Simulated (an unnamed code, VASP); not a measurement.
## TeWO: VASP beside the unnamed code

```
W O Te
1.0
     3.20669    0.00000    0.00000
    -1.60334    2.77707    0.00000
     0.00000    0.00000   30.17072
W O Te
1 1 1
Cartesian
  0.0000 0.0000 9.3427
  0.0000 1.8514 10.3091
  1.6033 0.9257 7.3482
```

Alike in both runs: task single point; functional PBE; k mesh 12 × 12 × 1; occupations fermi-dirac, width 0.02 eV; no spin polarisation.

```csv
,VASP,unnamed code
version,VASP 6.6.1,unnamed code
potentials or method,"VASP PAW PBE potentials, release 64 (W_sv, O, Te)","plane waves, PAW"
plane-wave cutoff (eV),520,420
valence electrons in the cell,26,36
```

|  | VASP | unnamed code | unnamed code less VASP |
| --- | --- | --- | --- |
| rms of the force components (eV/Å) | 0.204 | 0.179 | -0.0250 |

Atom by atom the forces differ by 0.043 eV/Å (rms over components). VASP's potentials hold 26 valence electrons a cell and the unnamed code's 36, so a difference there can come from the potentials and not from the codes.

Spin-orbit coupling is off throughout.

Cost of the runs:

- unnamed code: 8.7 s of wall time on 2 threads of an Arm Neoverse V1, started by `dft run input.yaml --threads 2 --pin off --max-ram 2764MiB --backend cpu --events-out ev --progress --plain --runs-dir out`.

Each run was timed once on a shared host, so it is rough. A run may also have computed things that aren't shown. The unnamed code was a development build. These times show the scale of the cost.
